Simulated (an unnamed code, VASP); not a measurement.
TiRuN2 in VASP and in the unnamed code

```xyz
8
Lattice="-1.5856 2.7464 0.0000 0.0000 -1.8309 4.4212 4.7568 2.7464 0.0000" Properties=species:S:1:pos:R:3 pbc="T T T"
Ti    0.0000    0.0000    0.0000
Ti    1.5856    2.7464    0.0000
Ru    0.0000    1.8309    2.2106
Ru    3.1712    1.8309    2.2106
N     1.5856    0.9155    1.1100
N     3.1712    3.6618    1.1100
N     0.0000    0.0000    3.3112
N     1.5856    2.7464    3.3112
```

Alike in both runs: task single point; functional PBE; k mesh 8 × 8 × 4; occupations gaussian, width 0.2 eV; no spin polarisation.

|  | VASP | unnamed code |
| --- | --- | --- |
| version | VASP 6.6.1 | unnamed code |
| potentials or method | VASP PAW PBE potentials, release 64 (Ti_sv, Ru_pv, N) | scalar-relativistic, plane waves, PAW |
| plane-wave cutoff (eV) | 600 | 420 |
| valence electrons in the cell | 72 | 76 |

The unnamed code gave:

| Property | Result |
| --- | --- |
| gap on the k mesh at the Fermi level (eV) | none |
| pressure (GPa) | 0.0 |
| traceless stress, the component that is largest in VASP (GPa) | 0.13 |
| rms of the force components (eV/Å) | 0.004 |

Problem. Estimate VASP's values.

Solution. gap on the k mesh at the Fermi level (eV): none; pressure (GPa): 0.2; traceless stress, the component that is largest in VASP (GPa): 0.13; rms of the force components (eV/Å): 0.012.

Atom by atom the forces differ by 0.008 eV/Å (rms over components). A gap of «none» marks a metal or a gap that the smearing closes. With one functional, cell and mesh, what is left measures potentials, basis and numerics. VASP's potentials hold 72 valence electrons a cell and the unnamed code's 76, so a difference there can come from the potentials and not from the codes.

Cost of the runs:

|  | VASP | unnamed code |
| --- | --- | --- |
| wall time | not given | 15 s |
| run on | 1 core | 1 thread |
| processor | virtual AMD Turin | Intel Xeon at 2.7 GHz |
| launch command | `mpirun -np 1 vasp_std > vasp.out` | `dft run input.yaml --threads 1 --pin off --max-ram 2560MiB --backend cpu --events-out ev --progress --plain --runs-dir out` |

Each time is that of a single run on a host shared with other jobs, which can slow it. A run may also have computed things that aren't shown. The unnamed code was a development build. These times show the scale of the cost.
